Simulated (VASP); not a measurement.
# Si8O15 (a cell with a defect) in VASP: single point with PBE+D3(BJ)

Aim: the single point of Si8O15 (a cell with a defect) with PBE+D3(BJ).

Everything below comes from runs of VASP 6.6.1. Logs are shortened: lines on timing, memory, paths and dates and some standing lists are left out, and cuts for length are marked.

## Step 1: The cell of the first run

The cell holds a defect, 23 atoms: a = 5.846 Å, b = 5.846 Å, c = 5.303 Å, α = 90.00°, β = 90.00°, γ = 90.00°.

## Step 2: Single point, PBE+D3(BJ)

INCAR reads:

```
PREC     = Accurate       # precision mode
ENCUT    = 520            # plane-wave cutoff, eV
EDIFF    = 1E-6           # SCF threshold, eV
ISMEAR   = -1             # smearing method
SIGMA    = 0.05           # smearing width, eV
LREAL    = False          # projectors in reciprocal space
LASPH    = True           # aspherical terms in the spheres
NELM     = 120            # most SCF steps
ALGO     = Normal         # electronic algorithm
ISIF     = 2              # what is computed and relaxed
LWAVE    = False          # write WAVECAR
LCHARG   = False          # write CHGCAR
GGA      = PE             # functional
IVDW     = 12             # dispersion correction
NELECT   = 124.0        
NBANDS   = 78             # bands
GGA_COMPAT= False
```

KPOINTS reads:

```
regular mesh
0
Gamma
  2 2 2
```

POSCAR reads:

```
Si8O15
1.0
   -4.1337000000     -4.1337000000      0.0000000000
    4.1337000000     -4.1337000000      0.0000000000
    0.0000000000      0.0000000000      5.3034000000
Si O
8 15
Direct
    0.5003250115      0.5000064107     -0.0060951465
    0.0003418245      0.5004560079      0.2502181619
    0.5003241648      0.4999903234      0.5068599389
    0.0003219876      0.5000851537      0.7503378964
    0.0003502915      0.0003154559     -0.0260214202
    0.5003374701      0.0000108861      0.2504538598
    0.0003402521      0.0000639863      0.5270588679
    0.5003207780     -0.0000147568      0.7504561225
    0.2115068825      0.5000089508     -0.0272962628
    0.0002445751      0.0001848223      0.2505554927
    0.7891499141      0.5000747514     -0.0272796696
    0.2114861988      0.4999606890      0.5279722442
    0.0002875148      0.1971806130      0.7503569408
    0.7891695092      0.5000256429      0.5279569710
    0.0003437598      0.8030108619      0.7505558698
    0.6938129279      0.0000199579     -0.0062367538
    0.5003038440      0.6964741031      0.2503974809
    0.3068052834      0.0000529792     -0.0062233661
    0.5003409778      0.3035526284      0.2503999321
    0.6938120812     -0.0000108861      0.5071742656
    0.5003011830      0.7037392651      0.7503903156
    0.3068073397      0.0000228609      0.5071588038
    0.5003534364      0.2962800881      0.7504050232
```

Potentials or basis: VASP PAW PBE potentials, release 64 (Si, O).

Started as:

```bash
> cat potpaw_PBE.64/Si/POTCAR potpaw_PBE.64/O/POTCAR > POTCAR
> mpirun -np 1 vasp_std > vasp.out
```

OUTCAR:

```text
PREC = Accurate
   ENCUT = 520
   EDIFF = 1E-6
   ISMEAR = -1
   LREAL = False
   LASPH = True
   NELM = 120
   ISIF = 2
   GGA = PE
   IVDW = 12
   NELECT = 124.0
 IVDW          = 12

 ion  position               nearest neighbor table
   1  0.500  0.500  0.994-   9 1.69  11 1.69  23 1.76  21 1.76  19 1.78  17 1.78   3 2.58   3 2.72

   2  0.000  0.500  0.250-   9 1.92  11 1.92  12 1.92  14 1.92   4 2.65   4 2.65
   3  0.500  0.500  0.507-  12 1.69  14 1.69  23 1.76  21 1.76  19 1.78  17 1.78   1 2.58   1 2.72

   4  0.000  0.500  0.750-  12 1.71  14 1.71   9 1.71  11 1.71  13 1.77  15 1.77   2 2.65   2 2.65

   5  0.000  0.000  0.974-  10 1.47  13 1.65  15 1.65  18 1.79  16 1.80   7 2.37   7 2.93
   6  0.500  0.000  0.250-  16 1.77  20 1.77  18 1.77  22 1.77  17 1.77  19 1.77   8 2.65   8 2.65

   7  0.000  0.000  0.527-  10 1.47  13 1.65  15 1.65  22 1.79  20 1.80   5 2.37   5 2.93
   8  0.500  1.000  0.750-  20 1.72  16 1.72  22 1.72  18 1.72  21 1.73  23 1.73   6 2.65   6 2.65

   9  0.212  0.500  0.973-   1 1.69   4 1.71   2 1.92
  10  0.000  0.000  0.251-   7 1.47   5 1.47
  11  0.789  0.500  0.973-   1 1.69   4 1.71   2 1.92
  12  0.211  0.500  0.528-   3 1.69   4 1.71   2 1.92
  13  0.000  0.197  0.750-   7 1.65   5 1.65   4 1.77
  14  0.789  0.500  0.528-   3 1.69   4 1.71   2 1.92
  15  0.000  0.803  0.751-   7 1.65   5 1.65   4 1.77
  16  0.694  0.000  0.994-   8 1.72   6 1.77   5 1.80
  17  0.500  0.696  0.250-   6 1.77   3 1.78   1 1.78
  18  0.307  0.000  0.994-   8 1.72   6 1.77   5 1.79
  19  0.500  0.304  0.250-   6 1.77   3 1.78   1 1.78
  20  0.694  1.000  0.507-   8 1.72   6 1.77   7 1.80
  21  0.500  0.704  0.750-   8 1.73   1 1.76   3 1.76
  22  0.307  0.000  0.507-   8 1.72   6 1.77   7 1.79
  23  0.500  0.296  0.750-   8 1.73   1 1.76   3 1.76

  LATTYP: Found a simple tetragonal cell.
 ALAT       =     5.8459346028
 C/A-ratio  =     0.9071945481

  Lattice vectors:

 A1 = (  -4.1337000000,  -4.1337000000,   0.0000000000)
 A2 = (   4.1337000000,  -4.1337000000,   0.0000000000)
 A3 = (   0.0000000000,   0.0000000000,   5.3034000000)

Analysis of symmetry for initial positions (statically):
=====================================================================
 Subroutine PRICEL returns:
 Original cell was already a primitive cell.

 Routine SETGRP: Setting up the symmetry group for a
 simple tetragonal supercell.

 Subroutine GETGRP returns: Found  1 space group operations
 (whereof  1 operations were pure point group operations)
 out of a pool of 16 trial point group operations.

The static configuration has the point symmetry C_1 .

[... 142 lines left out ...]
   NFREE  =      0    steps in history (QN), initial steepest desc. (CG)
   ISIF   =      2    stress and relaxation
   ISYM   =      2    0-nonsym 1-usesym 2-fastsym
   POTIM  = 0.5000    time-step for ionic-motion
   TEBEG  =    0.0;   TEEND  =   0.0 temperature during run
   PSTRESS=    0.0 pullay stress
   NELECT =     124.0000    total number of electrons
   NUPDOWN=      -1.0000    fix difference up-down
   EMIN   =  10.00;   EMAX   =-10.00  energy-range for DOS
   EFERMI =   0.00;   METHOD = LEGACY
   ISMEAR =    -1;   SIGMA  =   0.05  broadening in eV -4-tet -1-fermi 0-gaus
   EFERMI_NEDOS =   21; number of points for ismear=-14 and -15
   IALGO  =     38    algorithm
   IMIX   =      4    mixing-type and parameters
     AMIX     =   0.40;   BMIX     =  1.00
     AMIX_MAG =   1.60;   BMIX_MAG =  1.00
  volume/ion in A,a.u.               =       7.88        53.18
  Fermi-wavevector in a.u.,A,eV,Ry     =   1.442540  2.726006 28.312671  2.080923
  Thomas-Fermi vector in A             =   2.561049
   LORBIT       =      0    0 simple, 1 ext, 2 COOP (PROOUT), +10 PAW based schemes
   GGA     = PE    functional components
   LHFCALC =     F    Hartree Fock is set to
   AEXX    =    0.0000 exact exchange contribution
   IVDW    =    12    specifies the selected vdW correction
   LEPSILON=     F    determine dielectric tensor
   LRPA    =     F    only Hartree local field effects (RPA)
 non-spin polarized calculation
  energy-cutoff  :      520.00
  volume of cell :      181.24
 maximum number of plane-waves:      4912
 NGX is ok and might be reduce to    48

 number of electron     123.9999962 magnetization

 Free energy of the ion-electron system (eV)
  ---------------------------------------------------
  ext. energy  EPLUGINS =         0.00000000
  ---------------------------------------------------
  free energy    TOTEN  =      -140.69978154 eV

  energy without entropy =     -140.65801376  energy(sigma->0) =     -140.67889765

 E-fermi :  14.1166     XC(G=0): -12.3219

 val. band max:       14.0609560141   @ k =   0.0000   0.5000   0.5000
 cond. band min:      14.1351656477   @ k =   0.0000   0.0000   0.0000
 fundamental gap:      0.0742096336
 Fermi energy:        14.1165977808

 k-point     1 :       0.0000    0.0000    0.0000
  band No.  band energies     occupation
      1     -15.2435      2.00000
      2     -13.7694      2.00000
      3     -12.9697      2.00000
      4     -12.4725      2.00000
      5     -12.2939      2.00000
      6     -11.8750      2.00000
[... 605 lines left out ...]
     73      18.3077      0.00000
     74      18.7576      0.00000
 [bands above 74 left out]

------------------------ aborting loop because EDIFF is reached ----------------------------------------

 Edisp (eV)   -5.64046

 E8    (eV) :    -1.9552

  FORCE on cell =-STRESS in cart. coord.  units (eV):
  Direction    XX          YY          ZZ          XY          YZ          ZX
  --------------------------------------------------------------------------------------
  -------------------------------------------------------------------------------------
  Total      59.46886    59.47938   102.15313    -0.33925     0.04979    -0.04965
  in kB     525.69991   525.79289   903.02542    -2.99897     0.44017    -0.43891
  external pressure =      651.51 kB  Pullay stress =        0.00 kB

 VOLUME and BASIS-vectors are now :
 -----------------------------------------------------------------------------
  energy-cutoff  :      520.00
  volume of cell :      181.24
      direct lattice vectors                 reciprocal lattice vectors
    -4.133700000 -4.133700000  0.000000000    -0.120957012 -0.120957012  0.000000000
     4.133700000 -4.133700000  0.000000000     0.120957012 -0.120957012  0.000000000
     0.000000000  0.000000000  5.303400000     0.000000000  0.000000000  0.188558283

 POSITION                                       TOTAL-FORCE (eV/Angst)
 -----------------------------------------------------------------------------------
     -0.00132     -4.13507      5.27108         0.000621     -0.001307      0.133307
      2.06732     -2.07015      1.32701        -0.007987      0.007660     -0.007634
     -0.00138     -4.13500      2.68808         0.001121     -0.001849     -0.132012
      2.06587     -2.06853      3.97934         0.003283     -0.003339      0.001038
     -0.00014     -0.00275      5.16540        -0.006140      0.007179      0.044279
     -2.06820     -2.06829      1.32826         0.000740     -0.000363      0.000193
[... 15 lines left out ...]
     -1.26816     -1.26834      2.68967         0.068888      0.067248      0.039944
     -0.84358     -3.29304      3.97970        -0.031872      0.032371     -0.001128
 -----------------------------------------------------------------------------------
    total drift:                                0.000098     -0.000050      0.000364

  FREE ENERGIE OF THE ION-ELECTRON SYSTEM (eV)
  ---------------------------------------------------
  free  energy   TOTEN  =      -146.3402429013 eV

  energy  without entropy=     -146.2984751196  energy(sigma->0) =     -146.31935901
```

stdout:

```text
POSCAR found type information on POSCAR SiO
 POSCAR found :  2 types and      23 ions
 scaLAPACK will be used
 -----------------------------------------------------------------------------
|                                                                             |
|                                                                             |
|     You have a (more or less) 'large supercell' and for larger cells it     |
|     might be more efficient to use real-space projection operators.         |
|     Therefore, try LREAL= Auto in the INCAR file.                           |
|     Mind: For very accurate calculation, you might also keep the            |
|     reciprocal projection scheme (i.e. LREAL=.FALSE.).                      |
|                                                                             |
 -----------------------------------------------------------------------------

 LDA part: xc-table for (Slater+PW92), standard interpolation
 POSCAR, INCAR and KPOINTS ok, starting setup
 FFT: planning ... GRIDC
 FFT: planning ... GRID_SOFT
 FFT: planning ... GRID
 WAVECAR not read
 entering main loop
 the old and the new charge density differ
 old charge density:   122.00000 new  124.00000
    0.391E+01
```

Wall time 3.5 min (1 thread of Intel Xeon 8481C, shared host); peak memory 0.33 GiB.

Results:

| Item | Value |
| --- | --- |
| Free energy | -146.3402 eV |
| Largest force | 0.171 eV/Å |
| Dispersion energy per atom | -0.245 eV |

Forces on the atoms (eV/Å):
```
Si   0.001 -0.001  0.133
Si  -0.008  0.008 -0.008
Si   0.001 -0.002 -0.132
Si   0.003 -0.003  0.001
Si  -0.006  0.007  0.044
Si   0.001  0.000  0.000
Si  -0.019  0.019 -0.031
Si   0.001 -0.001  0.001
O    0.008  0.006 -0.015
O    0.009 -0.009  0.010
O   -0.005 -0.007 -0.016
O    0.010  0.009  0.014
O    0.120 -0.121 -0.009
O   -0.008 -0.009  0.014
O   -0.109  0.109 -0.001
O   -0.068 -0.069 -0.044
O   -0.021  0.021  0.001
O    0.069  0.068 -0.043
O    0.021 -0.021  0.001
O   -0.068 -0.069  0.040
O    0.033 -0.032 -0.001
O    0.069  0.067  0.040
O   -0.032  0.032 -0.001
```

Caveat: the k points lie up to 0.59 Å⁻¹ apart; the cell carries a net charge on a neutralising background, which shifts energy and pressure; the cell is charged against a uniform background, so pressure and absolute levels hang on convention.
